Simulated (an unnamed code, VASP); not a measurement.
**Two plane-wave programs on CdH2O2**

The input INCAR:

```
SYSTEM = CdH2O2
PREC = Accurate ; ENCUT = 520
EDIFF = 1E-7 ; ISMEAR = 0
SIGMA = 0.01 ; LREAL = .False.
LASPH = .True. ; NELM = 100
ALGO = Normal ; ISIF = 2
LWAVE = .False. ; LCHARG = .False.
NBANDS = 21
```

The input KPOINTS:

```
regular mesh
0
Gamma
  12 12 6
  0 0 0
```

The input POSCAR:

```
CdH2O2
1.0
    3.5019706953      0.0000000000      0.0000000000
   -1.7509853477      3.0327955854      0.0000000000
    0.0000000000      0.0000000000      4.5691751487
Cd H O
1 2 2
Direct
    0.0000000000      0.0000000000      0.0000000000
    0.6666666667      0.3333333333      0.5468707618
    0.3333333333      0.6666666667      0.4531292382
    0.6666666667      0.3333333333      0.7582064997
    0.3333333333      0.6666666667      0.2417935003
```

Input for the unnamed code:

```yaml
crystal:
  lattice:
    - [3.5019706953, 0.0, 0.0]
    - [-1.7509853477, 3.0327955854, 0.0]
    - [0.0, 0.0, 4.5691751487]
  atoms:
    - { symbol: Cd, position: [0.0, 0.0, 0.0] }
    - { symbol: H, position: [0.6666666667, 0.3333333333, 0.5468707618] }
    - { symbol: H, position: [0.3333333333, 0.6666666667, 0.4531292382] }
    - { symbol: O, position: [0.6666666667, 0.3333333333, 0.7582064997] }
    - { symbol: O, position: [0.3333333333, 0.6666666667, 0.2417935003] }
kpoints:
  mp_grid: { grid: [12, 12, 6] }
  band_path:
    path:
      - [0.0, 0.0, 0.0]
      - [0.5, 0.0, 0.0]
      - [0.3333333333, 0.3333333333, 0.0]
      - [0.0, 0.0, 0.5]
      - [0.5, 0.0, 0.5]
      - [0.3333333333, 0.3333333333, 0.5]
      - [0.0, 0.5, 0.0]
    npoints: 1
hamiltonian:
  xc: lda
scf:
  occupations: { method: fixed }
  n_extra_bands: 5
output:
  forces: true
  stress: true
  eigenvalues: true
```

Alike in both runs: task single point; functional LDA; k mesh 12 × 12 × 6; no spin polarisation.

|  | VASP | unnamed code |
| --- | --- | --- |
| version | VASP 6.6.1 | unnamed code |
| potentials or method | VASP PAW LDA potentials, release 64 (Cd, H, O) | plane waves, PAW |
| plane-wave cutoff (eV) | 520 | 420 |
| occupations | gaussian, width 0.01 eV | fixed |
| valence electrons in the cell | 26 | 34 |

```csv
,VASP,unnamed code,unnamed code less VASP
gap on the k mesh at the Fermi level (eV),1.58,1.58,0.000
pressure (GPa),-1.5,-2.6,-1.16
"traceless stress, the component that is largest in VASP (GPa)",4.07,3.47,-0.602
rms of the force components (eV/Å),0.488,0.413,-0.0758
```

LDA's correlation is that of Perdew and Zunger in VASP and of Perdew and Wang (1992) in the unnamed code. Atom by atom the forces differ by 0.083 eV/Å (rms over components). VASP's potentials hold 26 valence electrons a cell and the unnamed code's 34, so a difference there can come from the potentials and not from the codes.

Time and hardware:

- unnamed code: 3.1 s of wall time on 4 threads of an Arm Neoverse N1, started by `dft run input.yaml --threads 4 --pin off --max-ram 5529MiB --backend cpu --events-out ev --progress --plain --runs-dir out`.

Each time is that of a single run on a shared host, so it is rough. A time includes anything else that the run computed. The unnamed code was a development build.
